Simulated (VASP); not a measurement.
# RbBr (P4/mmm) in VASP: further runs

The runs below take RbBr through single point, with PBEsol.

Everything below comes from runs of VASP 6.6.1. Logs are shortened: lines on timing, memory, paths and dates and some standing lists are left out, and cuts for length are marked.

## 1. The cell of the first run

Symmetry: P4/mmm, No. 123, tetragonal system. The conventional cell has a = 4.050 Å, b = 4.050 Å, c = 4.082 Å, α = 90.00°, β = 90.00°, γ = 90.00°. Within 4.6 Å of Rb (site symmetry 4/mmm) lie 8 Br at 3.52 Å and 6 Rb at 4.05 to 4.08 Å. Br (site symmetry 4/mmm) has 8 Rb at 3.52 Å and 6 Br at 4.05 to 4.08 Å within 4.6 Å.

## 2. Single point, PBEsol (in-plane strain -0.005)

The input, INCAR:

```
PREC = Accurate ; ENCUT = 520
EDIFF = 1E-6 ; ISMEAR = 0
SIGMA = 0.01 ; LREAL = False
LASPH = True ; NELM = 100
ALGO = Normal ; ISIF = 2
LWAVE = False ; LCHARG = True
GGA = PS ; LELF = True
LVHAR = True ; NBANDS = 15
```

The input, KPOINTS:

```
Automatic mesh
0
Gamma
  6 6 6
```

The input, POSCAR:

```
RbBr
1.0
    4.0497386493      0.0000000000      0.0000000000
    0.0000000000      4.0497386493      0.0000000000
    0.0000000000      0.0000000000      4.0822993621
Rb Br
1 1
Direct
    0.0000000000      0.0000000000      0.0000000000
    0.5000000000      0.5000000000      0.5000000000
```

Potentials or basis: VASP PAW PBE potentials, release 64 (Rb_sv, Br).

Started as:

```sh
$ cat potpaw_PBE.64/Rb_sv/POTCAR potpaw_PBE.64/Br/POTCAR > POTCAR
$ mpirun -np 1 vasp_std > vasp.out
```

OUTCAR:

```text
PREC = Accurate
   ENCUT = 520
   EDIFF = 1E-6
   ISMEAR = 0
   LREAL = False
   LASPH = True
   NELM = 100
   ISIF = 2
   GGA = PS

 ion  position               nearest neighbor table
   1  0.000  0.000  0.000-   2 3.52   2 3.52   2 3.52   2 3.52   2 3.52   2 3.52   2 3.52   2 3.52

   2  0.500  0.500  0.500-   1 3.52   1 3.52   1 3.52   1 3.52   1 3.52   1 3.52   1 3.52   1 3.52

  LATTYP: Found a simple tetragonal cell.
 ALAT       =     4.0497386493
 C/A-ratio  =     1.0080402010

  Lattice vectors:

 A1 = (   4.0497386493,   0.0000000000,   0.0000000000)
 A2 = (   0.0000000000,   4.0497386493,   0.0000000000)
 A3 = (   0.0000000000,   0.0000000000,   4.0822993621)

Analysis of symmetry for initial positions (statically):
=====================================================================
 Subroutine PRICEL returns:
 Original cell was already a primitive cell.

 Routine SETGRP: Setting up the symmetry group for a
 simple tetragonal supercell.

 Subroutine GETGRP returns: Found 16 space group operations
 (whereof 16 operations were pure point group operations)
 out of a pool of 16 trial point group operations.

The static configuration has the point symmetry D_4h.

Analysis of symmetry for dynamics (positions and initial velocities):
=====================================================================
 Subroutine PRICEL returns:
 Original cell was already a primitive cell.

 Routine SETGRP: Setting up the symmetry group for a
 simple tetragonal supercell.

 Subroutine GETGRP returns: Found 16 space group operations
 (whereof 16 operations were pure point group operations)
 out of a pool of 16 trial point group operations.

The dynamic configuration has the point symmetry D_4h.

 Subroutine INISYM returns: Found 16 space group operations
 (whereof 16 operations are pure point group operations),
 and found     1 'primitive' translations

----------------------------------------------------------------------------------------

                                     Primitive cell

  volume of cell :      66.9513

  direct lattice vectors                    reciprocal lattice vectors
     4.049738649  0.000000000  0.000000000     0.246929515  0.000000000  0.000000000
     0.000000000  4.049738649  0.000000000     0.000000000  0.246929515  0.000000000
     0.000000000  0.000000000  4.082299362     0.000000000  0.000000000  0.244959987

  length of vectors
     4.049738649  4.049738649  4.082299362     0.246929515  0.246929515  0.244959987

  position of ions in fractional coordinates (direct lattice)
     0.000000000  0.000000000  0.000000000
     0.500000000  0.500000000  0.500000000

  ion indices of the primitive-cell ions
   primitive index   ion index
                 1           1
                 2           2

----------------------------------------------------------------------------------------

 KPOINTS: Automatic mesh

Automatic generation of k-mesh.
 Grid dimensions read from file:
 generate k-points for:    6    6    6

 Generating k-lattice:

  Cartesian coordinates                     Fractional coordinates (reciprocal lattice)
     0.041154919  0.000000000  0.000000000     0.166666667  0.000000000  0.000000000
     0.000000000  0.041154919  0.000000000     0.000000000  0.166666667  0.000000000
     0.000000000  0.000000000  0.040826665     0.000000000  0.000000000  0.166666667

  Length of vectors
     0.041154919  0.041154919  0.040826665

  Shift w.r.t. Gamma in fractional coordinates (k-lattice)
     0.000000000  0.000000000  0.000000000

 Subroutine IBZKPT returns following result:
 ===========================================

 Found     40 irreducible k-points:

 Following reciprocal coordinates:
            Coordinates               Weight
  0.000000  0.000000  0.000000      1.000000
  0.166667  0.000000  0.000000      4.000000
  0.333333  0.000000  0.000000      4.000000
  0.500000  0.000000  0.000000      2.000000
  0.166667  0.166667  0.000000      4.000000
  0.333333  0.166667  0.000000      8.000000
[... 16 lines left out ...]
  0.333333  0.000000  0.333333      8.000000
  0.500000  0.000000  0.333333      4.000000
 [... further k-points ...]
   k-points           NKPTS =     40   k-points in BZ     NKDIM =     40   number of bands    NBANDS=     15
   number of dos      NEDOS =    301   number of ions     NIONS =      2
   total plane-waves  NPLWV =  27000
   dimension x,y,z NGX =    30 NGY =   30 NGZ =   30
   dimension x,y,z NGXF=    60 NGYF=   60 NGZF=   60
   ions per type =               1   1
   NGX,Y,Z   is equivalent  to a cutoff of  12.32, 12.32, 12.22 a.u.
   NGXF,Y,Z  is equivalent  to a cutoff of  24.63, 24.63, 24.43 a.u.
 SYSTEM =  unknown system
   PREC   = accura    normal or accurate (medium, high low for compatibility)
   ISTART =      0    job   : 0-new  1-cont  2-samecut
   ICHARG =      2    charge: 1-file 2-atom 10-const
   ISPIN  =      1    spin polarized calculation?
   LNONCOLLINEAR =      F non collinear calculations
   LSORBIT =      F    spin-orbit coupling
   LASPH  =      T    aspherical Exc in radial PAW
   ENCUT  =  520.0 eV  38.22 Ry    6.18 a.u.   7.53  7.53  7.59*2*pi/ulx,y,z
   NELM   =    100;   NELMIN=  2; NELMDL= -5     # of ELM steps
   EDIFF  = 0.1E-05   stopping-criterion for ELM
   LREAL  =      F    real-space projection
   EDIFFG = 0.1E-04   stopping-criterion for IOM
   NSW    =      0    number of steps for IOM
   IBRION =     -1    ionic relax: 0-MD 1-quasi-New 2-CG
   NFREE  =      0    steps in history (QN), initial steepest desc. (CG)
   ISIF   =      2    stress and relaxation
   ISYM   =      2    0-nonsym 1-usesym 2-fastsym
   POTIM  = 0.5000    time-step for ionic-motion
   TEBEG  =    0.0;   TEEND  =   0.0 temperature during run
   PSTRESS=    0.0 pullay stress
   NELECT =      16.0000    total number of electrons
   NUPDOWN=      -1.0000    fix difference up-down
   EMIN   =  10.00;   EMAX   =-10.00  energy-range for DOS
   EFERMI =   0.00;   METHOD = LEGACY
   ISMEAR =     0;   SIGMA  =   0.01  broadening in eV -4-tet -1-fermi 0-gaus
   EFERMI_NEDOS =   21; number of points for ismear=-14 and -15
   IALGO  =     38    algorithm
   IMIX   =      4    mixing-type and parameters
     AMIX     =   0.40;   BMIX     =  1.00
     AMIX_MAG =   1.60;   BMIX_MAG =  1.00
  volume/ion in A,a.u.               =      33.48       225.90
  Fermi-wavevector in a.u.,A,eV,Ry     =   1.015926  1.919821 14.042637  1.032105
  Thomas-Fermi vector in A             =   2.149240
   LORBIT       =      0    0 simple, 1 ext, 2 COOP (PROOUT), +10 PAW based schemes
   GGA     = PS    functional components
   LHFCALC =     F    Hartree Fock is set to
   AEXX    =    0.0000 exact exchange contribution
   IVDW    =     0    specifies the selected vdW correction
   LEPSILON=     F    determine dielectric tensor
   LRPA    =     F    only Hartree local field effects (RPA)
 non-spin polarized calculation
 Gauss-broadening in eV      SIGMA  =   0.01
  energy-cutoff  :      520.00
  volume of cell :       66.95
 maximum number of plane-waves:      1824
   NGX = 15   NGY = 15   NGZ = 15

 number of electron      15.9999997 magnetization

 Free energy of the ion-electron system (eV)
  ---------------------------------------------------
  ext. energy  EPLUGINS =         0.00000000
  ---------------------------------------------------
  free energy    TOTEN  =        -6.30021091 eV

  energy without entropy =       -6.30021091  energy(sigma->0) =       -6.30021091

 E-fermi :  -0.4577     XC(G=0):  -8.3320

 val. band max:       -0.5200984611   @ k =   0.5000   0.0000   0.5000
 cond. band min:       3.5307134791   @ k =   0.0000   0.0000   0.0000
 fundamental gap:      4.0508119401
 Fermi energy:        -0.4577432266

 k-point     1 :       0.0000    0.0000    0.0000
  band No.  band energies     occupation
      1     -25.4955      2.00000
      2     -13.2540      2.00000
      3      -9.4858      2.00000
      4      -9.4772      2.00000
      5      -9.4772      2.00000
      6      -0.7188      2.00000
      7      -0.6764      2.00000
      8      -0.6764      2.00000
      9       3.5307      0.00000
     10       4.8460      0.00000
     11       4.8779      0.00000
     12       9.4724      0.00000
     13       9.4724      0.00000
     14       9.5455      0.00000
     15      12.2057      0.00000

 k-point     2 :       0.1667    0.0000    0.0000
  band No.  band energies     occupation
      1     -25.4888      2.00000
      2     -13.2526      2.00000
      3      -9.5215      2.00000
      4      -9.4706      2.00000
      5      -9.4624      2.00000
      6      -1.2428      2.00000
      7      -0.7436      2.00000
      8      -0.6989      2.00000
      9       4.2266      0.00000
     10       5.0753      0.00000
     11       5.5391      0.00000
     12       9.3247      0.00000
     13       9.3880      0.00000
     14       9.6386      0.00000
     15      10.9010      0.00000

 k-point     3 :       0.3333    0.0000    0.0000
  band No.  band energies     occupation
      1     -25.4754      2.00000
      2     -13.2529      2.00000
      3      -9.5976      2.00000
      4      -9.4399      2.00000
      5      -9.4325      2.00000
      6      -2.0849      2.00000
      7      -0.7959      2.00000
      8      -0.7465      2.00000
      9       5.5961      0.00000
     10       5.7009      0.00000
     11       6.8806      0.00000
     12       9.0464      0.00000
     13       9.2561      0.00000
     14       9.2962      0.00000
     15      10.0551      0.00000
[... 343 lines left out ...]
 k-point    23 :       0.3333    0.0000    0.3333
  band No.  band energies     occupation
      1     -25.4583      2.00000
      2     -13.1382      2.00000
      3      -9.7606      2.00000
      4      -9.6506      2.00000
      5      -9.4005      2.00000
      6      -1.7805      2.00000
      7      -1.4781      2.00000
      8      -0.6298      2.00000
      9       5.3173      0.00000
     10       5.9750      0.00000
     11       7.7985      0.00000
     12       8.3121      0.00000
     13       8.4894      0.00000
     14       8.8917      0.00000
     15      10.4463      0.00000

 k-point    24 :       0.5000    0.0000    0.3333
  band No.  band energies     occupation
      1     -25.4520      2.00000
      2     -13.0960      2.00000
      3      -9.7976      2.00000
      4      -9.7413      2.00000
      5      -9.3890      2.00000
      6      -1.8683      2.00000
      7      -1.4726      2.00000
      8      -0.5867      2.00000
      9       5.0956      0.00000
     10       5.8736      0.00000
     11       7.7868      0.00000
     12       7.7917      0.00000
     13       8.7597      0.00000
     14       9.8258      0.00000
     15      11.2373      0.00000

 [... further k-points ...]

------------------------ aborting loop because EDIFF is reached ----------------------------------------

  FORCE on cell =-STRESS in cart. coord.  units (eV):
  Direction    XX          YY          ZZ          XY          YZ          ZX
  --------------------------------------------------------------------------------------
  -------------------------------------------------------------------------------------
  Total        0.1183628      0.1183628      0.0160279      0.0000000      0.0000000     -0.0000000
  in kB        2.8324805      2.8324805      0.3835549      0.0000000      0.0000000     -0.0000000
  external PRESSURE =       2.0161720 kB  Pullay stress =       0.0000000 kB

 VOLUME and BASIS-vectors are now :
 -----------------------------------------------------------------------------
  energy-cutoff  :      520.00
  volume of cell :       66.95
      direct lattice vectors                 reciprocal lattice vectors
     4.049738649  0.000000000  0.000000000     0.246929515  0.000000000  0.000000000
     0.000000000  4.049738649  0.000000000     0.000000000  0.246929515  0.000000000
     0.000000000  0.000000000  4.082299362     0.000000000  0.000000000  0.244959987

 POSITION                                       TOTAL-FORCE (eV/Angst)
 -----------------------------------------------------------------------------------
      0.00000      0.00000      0.00000         0.000000      0.000000      0.000000
      2.02487      2.02487      2.04115         0.000000      0.000000      0.000000
 -----------------------------------------------------------------------------------
    total drift:                                0.000000      0.000000     -0.000000

  FREE ENERGIE OF THE ION-ELECTRON SYSTEM (eV)
  ---------------------------------------------------
  free  energy   TOTEN  =        -6.3002109074 eV

  energy  without entropy=       -6.3002109074  energy(sigma->0) =       -6.30021091
```

It took 14 s on 1 thread of AMD EPYC 9R45 (Zen 5), shared host; peak memory 0.16 GiB.

Results:

* Free energy: -6.3002 eV
* Pressure: 0.2 GPa
* Band gap on the k mesh: 4.05 eV (least direct gap 4.21 eV)

Caveat: the cell differs from its parent crystal (in-plane strain -0.005); the PAW data sets were made with another functional, which shifts forces and pressure a little. A k mesh can miss the band edges.

## 3. Single point, PBEsol (in-plane strain +0.005, then relaxed in part)

The input, INCAR:

```
SYSTEM = RbBr
ALGO = Normal ; EDIFF = 1E-6
ENCUT = 520 ; GGA = PS
ISIF = 2 ; ISMEAR = 0
LASPH = .TRUE. ; LCHARG = .FALSE.
LREAL = .FALSE. ; LWAVE = .FALSE.
NBANDS = 15 ; NELM = 80
PREC = Accurate ; SIGMA = 0.01
```

The input, KPOINTS:

```
k-points
0
G
  6 6 6
  0 0 0
```

The input, POSCAR:

```
RbBr
1.0
    4.0904395403      0.0000000000      0.0000000000
    0.0000000000      4.0904395403      0.0000000000
    0.0000000000      0.0000000000      4.0616196609
Rb Br
1 1
Direct
    0.0000000000      0.0000000000      0.0000000000
    0.5000000000      0.5000000000      0.5000000000
```

Potentials or basis: VASP PAW PBE potentials, release 64 (Rb_sv, Br).

Started as:

```sh
$ cat potpaw_PBE.64/Rb_sv/POTCAR potpaw_PBE.64/Br/POTCAR > POTCAR
$ mpirun -np 1 vasp_std > vasp.out
```

It took 14 s on 1 thread of AMD EPYC 9R45 (Zen 5), shared host; peak memory 0.16 GiB.

It converged, with:

| Item | Value |
| --- | --- |
| Free energy | -6.3008 eV |
| Pressure | -0.1 GPa |
| Band gap on the k mesh | 3.99 eV (least direct gap 4.15 eV) |

Stress tensor (GPa, compression positive):
```
-0.13  0.00  0.00
 0.00 -0.13  0.00
 0.00  0.00  0.08
```

Levels at points of the mesh, in eV from the valence-band top:
```tsv
k point	band 6	band 7	band 8	band 9	band 10	band 11
(0.00, 0.00, 0.00)	-0.19	-0.19	-0.15	3.99	5.38	5.41
(0.50, 0.00, 0.00)	-1.88	-0.29	-0.25	6.76	7.06	7.68
(0.50, 0.50, 0.00)	-1.13	-1.13	0.00	5.15	6.13	7.94
(0.00, 0.00, 0.50)	-1.88	-0.28	-0.28	6.78	7.07	7.72
(0.50, 0.00, 0.50)	-1.14	-1.12	-0.03	5.17	6.08	7.85
(0.50, 0.50, 0.50)	-1.48	-1.47	-1.47	8.17	8.17	8.21
```

Caveat: the cell differs from its parent crystal (in-plane strain +0.005, then relaxed in part); the PAW data sets were made with another functional, which shifts forces and pressure a little. A k mesh can miss the band edges.

## 4. Single point, PBEsol (in-plane strain +0.005)

The input, INCAR:

```
SYSTEM = RbBr
PREC = Accurate
ENCUT = 520
EDIFF = 1E-6
ISMEAR = 0
SIGMA = 0.01
LREAL = .False.
LASPH = .True.
NELM = 80
ALGO = Normal
ISIF = 2
LWAVE = .False.
LCHARG = .False.
GGA = PS
NBANDS = 15
```

The input, KPOINTS:

```
regular mesh
0
Gamma
  6 6 6
  0 0 0
```

Changes to POSCAR since step 3:

```diff
@@ -4,3 +4,3 @@
     0.0000000000      4.0904395403      0.0000000000
-    0.0000000000      0.0000000000      4.0616196609
+    0.0000000000      0.0000000000      4.0578788275
 Rb Br
```

Started as:

```sh
$ cat potpaw_PBE.64/Rb_sv/POTCAR potpaw_PBE.64/Br/POTCAR > POTCAR
$ mpirun -np 1 vasp_std > vasp.out
```

Run time: 14 s. Hardware: 1 thread of AMD EPYC 9R45 (Zen 5), shared host; peak memory 0.16 GiB.

It converged, with:

```yaml
Free_energy: -6.3008 eV
Pressure: 0.0 GPa
Band_gap_on_the_k_mesh: 3.99 eV (least direct gap 4.14 eV)
```

Stress tensor (GPa, compression positive):
```
-0.12  0.00  0.00
 0.00 -0.12  0.00
 0.00  0.00  0.12
```

Levels at points of the mesh, in eV from the valence-band top:
| k point | band 4 | band 5 | band 6 | band 7 | band 8 | band 9 | band 10 | band 11 | band 12 | band 13 |
| --- | --- | --- | --- | --- | --- | --- | --- | --- | --- | --- |
| (0.00, 0.00, 0.00) | -9.00 | -8.99 | -0.20 | -0.20 | -0.15 | 3.99 | 5.37 | 5.41 | 9.92 | 9.99 |
| (0.50, 0.00, 0.00) | -8.94 | -8.93 | -1.88 | -0.30 | -0.25 | 6.76 | 7.06 | 7.68 | 8.56 | 9.91 |
| (0.50, 0.50, 0.00) | -9.34 | -8.90 | -1.13 | -1.13 | 0.00 | 5.15 | 6.13 | 7.94 | 7.94 | 10.87 |
| (0.00, 0.00, 0.50) | -8.94 | -8.94 | -1.88 | -0.29 | -0.29 | 6.78 | 7.07 | 7.73 | 8.54 | 9.86 |
| (0.50, 0.00, 0.50) | -9.34 | -8.90 | -1.15 | -1.13 | -0.04 | 5.17 | 6.07 | 7.85 | 7.87 | 10.88 |
| (0.50, 0.50, 0.50) | -9.24 | -9.24 | -1.49 | -1.47 | -1.47 | 8.17 | 8.17 | 8.21 | 9.41 | 9.41 |

Caveat: the cell differs from its parent crystal (in-plane strain +0.005); the PAW data sets were made with another functional, which shifts forces and pressure a little.

(Part 1 of 2 ends here.)
